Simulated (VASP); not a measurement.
Input of a VASP 6.6.1 run:

File INCAR:

```
SYSTEM = TiNb
PREC = Accurate ; ENCUT = 400
EDIFF = 1E-6 ; ISMEAR = 0
SIGMA = 0.1 ; LREAL = .False.
LASPH = .True. ; NELM = 120
ALGO = Normal ; ISIF = 2
LWAVE = .False. ; LCHARG = .False.
LDIPOL = .True. ; IDIPOL = 3
DIPOL = 0.5 0.5 0.294 ; GGA = PE
NBANDS = 20 ; GGA_COMPAT = .False.
NELMDL = -8
```

The input KPOINTS:

```
regular mesh
0
Gamma
  6 6 1
  0 0 0
```

Contents of POSCAR:

```
TiNb
1.0
    3.5726833880      0.0000000000      0.0000000000
    0.0000000000      3.5726833880      0.0000000000
    0.0000000000      0.0000000000     23.8000000000
Ti Nb
1 1
Direct
    0.5000000000      0.5000000000      0.2941176471
    0.0000000000      0.0000000000      0.2941176471
```

Potentials or basis: VASP PAW PBE potentials, release 64 (Ti_sv, Nb_sv).

Command:

```console
$ cat potpaw_PBE.64/Ti_sv/POTCAR potpaw_PBE.64/Nb_sv/POTCAR > POTCAR
$ mpirun -np 1 vasp_std > vasp.out
```

Q: What does it give for the band gap on the k mesh?

A: Zero (an odd number of electrons rules out a gap without spin polarisation).

Timing: the PBE single point behind this (2 atoms in its input) took 43 s of wall time on one MPI rank of Intel Xeon (Emerald Rapids). The host was shared with other jobs, which can slow a run.
